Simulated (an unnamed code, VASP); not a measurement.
**One calculation of CsBe6C3, two programs**

```
Cs Be C
1.0
     2.73787   -6.32589    0.00000
     2.73787    6.32589    0.00000
     0.00000    0.00000    4.85108
Cs Be C
1 6 3
Direct
  0.00000 0.00000 0.50000
  0.00000 0.50000 0.50000
  0.50000 0.00000 0.50000
  0.58902 0.41098 0.25000
  0.58902 0.41098 0.75000
  0.41098 0.58902 0.25000
  0.41098 0.58902 0.75000
  0.67805 0.32195 0.50000
  0.32195 0.67805 0.50000
  0.50000 0.50000 0.00000
```

Alike in both runs: task single point; functional PBE; k mesh 4 × 4 × 4; occupations gaussian, width 0.1 eV; no spin polarisation.

|  | VASP | unnamed code |
| --- | --- | --- |
| version | VASP 6.6.1 | unnamed code |
| potentials or method | VASP PAW PBE potentials, release 64 (Cs_sv, Be, C) | scalar-relativistic, plane waves, PAW |
| plane-wave cutoff (eV) | 520 | 420 |
| valence electrons in the cell | 33 | 33 |

The unnamed code gave:

| Item | Value |
| --- | --- |
| gap on the k mesh at the Fermi level (eV) | none |
| pressure (GPa) | 1.8 |
| traceless stress, the component that is largest in VASP (GPa) | -2.65 |
| rms of the force components (eV/Å) | 0.170 |

Question: What did VASP give for the same quantities?

Answer: gap on the k mesh at the Fermi level (eV): none; pressure (GPa): 1.8; traceless stress, the component that is largest in VASP (GPa): -2.67; rms of the force components (eV/Å): 0.170.

Atom by atom the forces differ by 0.003 eV/Å (rms over components). A gap of «none» marks a metal or a gap that the smearing closes.

Neither program's run includes spin-orbit coupling.

How long it took:

- unnamed code: 5.8 s of wall time on 1 thread of an Arm Neoverse V2, started by `dft run input.yaml --threads 1 --pin off --max-ram 2560MiB --backend cpu --events-out ev --progress --plain --runs-dir out`.

Each run was timed once on a shared host, so it is rough. A run may also have computed things that aren't shown. The unnamed code was a development build.
